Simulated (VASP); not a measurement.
A run of VASP 6.6.1 is set up as follows.

INCAR

```
SYSTEM = InGaRuS4
PREC = Accurate
ENCUT = 500
EDIFF = 1E-6
ISMEAR = 1
SIGMA = 0.016
LREAL = .FALSE.
LASPH = .TRUE.
NELM = 120
ALGO = Normal
ISIF = 2
LWAVE = .FALSE.
LCHARG = .FALSE.
GGA = PE
NBANDS = 41
GGA_COMPAT = .FALSE.
```

File KPOINTS:

```
regular mesh
0
G
  8 8 2
  0 0 0
```

The input POSCAR:

```
InGaRuS4
1.0
    3.8265050000      0.0000000000      0.0000000000
   -1.9132520000      3.3138510000      0.0000000000
    0.0000000000      0.0000000000     12.4373620000
S Ga In Ru
4 1 1 1
Direct
    0.0000000000      0.0000000000      0.3420000000
    0.3333000000      0.6667000000      0.1020000000
    0.6667000000      0.3333000000      0.9230000000
    0.3333000000      0.6667000000      0.6110000000
    0.3333000000      0.6667000000      0.2860000000
    0.3333000000      0.6667000000      0.8040000000
    0.0000000000      0.0000000000      0.5370000000
```

Potentials or basis: VASP PAW PBE potentials, release 64 (S, Ga_d, In_d, Ru_pv).

The run is started by

```bash
$ cat potpaw_PBE.64/S/POTCAR potpaw_PBE.64/Ga_d/POTCAR potpaw_PBE.64/In_d/POTCAR potpaw_PBE.64/Ru_pv/POTCAR > POTCAR
$ mpirun -np 1 vasp_std > vasp.out
```

Task: Predict the largest force.

Result: 2.728 eV/Å.

Task: Estimate the pressure.

Result: -3.3 GPa.

Stress tensor (GPa, compression positive):
```
-4.44  0.00  0.00
 0.00 -4.44  0.00
 0.00  0.00 -1.15
```

Caveat: the cell stands under tension; forces of over 1 eV/Å act on the atoms, so gaps and moduli don't describe the material at rest.

Run time: the PBE single point behind this (7 atoms in its input) took 4.2 min (wall time) on one MPI rank of Intel Xeon (Emerald Rapids). The host was shared, so the time is rough.
